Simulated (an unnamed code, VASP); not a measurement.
# One calculation of La2NbF3, two programs

```
La Nb F
1.0
     7.78756    0.00000    0.00000
    -3.89378    6.74422    0.00000
     0.00000    0.00000    3.62161
La Nb F
2 1 3
Direct
  0.33333 0.66667 0.00000
  0.66667 0.33333 0.00000
  0.00000 0.00000 0.00000
  0.50000 0.00000 0.00000
  0.00000 0.50000 0.00000
  0.50000 0.50000 0.00000
```

Alike in both runs: functional PBE; k mesh 3 × 3 × 4; occupations gaussian, width 0.1 eV; collinear spin.

The unnamed code relaxed the structure, and its values are those at the end. VASP's run is a single point on that final structure, the one shown.

|  | VASP | unnamed code |
| --- | --- | --- |
| version | VASP 6.6.1 | unnamed code |
| potentials or method | VASP PAW PBE potentials, release 64 (La, Nb_sv, F) | scalar-relativistic, plane waves, PAW |
| plane-wave cutoff (eV) | 520 | 420 |
| valence electrons in the cell | 56 | 56 |

|  | VASP | unnamed code | unnamed code less VASP |
| --- | --- | --- | --- |
| gap on the k mesh at the Fermi level (eV) | none | none | - |
| pressure (GPa) | 0.2 | 0.3 | +0.19 |
| net moment per atom (μB) | 0.64 | 0.64 | -0.002 |
| size of the moment on the site where the two differ most (μB) | 2.54 | 3.20 | +0.652 |

Site moments also hang on the region over which each program counts them. A gap of «none» marks a metal or a gap that the smearing closes. The unnamed code's warnings: no starting moments.

The k mesh is coarse, so the values compare programs but aren't converged. Neither program's run includes spin-orbit coupling.

How long it took:

- unnamed code: 161 s of wall time on 1 thread of an Arm Neoverse V1, started by `dft run input.yaml --threads 1 --pin off --max-ram 2560MiB --backend cpu --events-out ev --progress --plain --runs-dir out`.

Each run was timed once on a shared host, so it is rough. The unnamed code's time covers its whole relaxation, of 14 steps. The unnamed code was a development build.
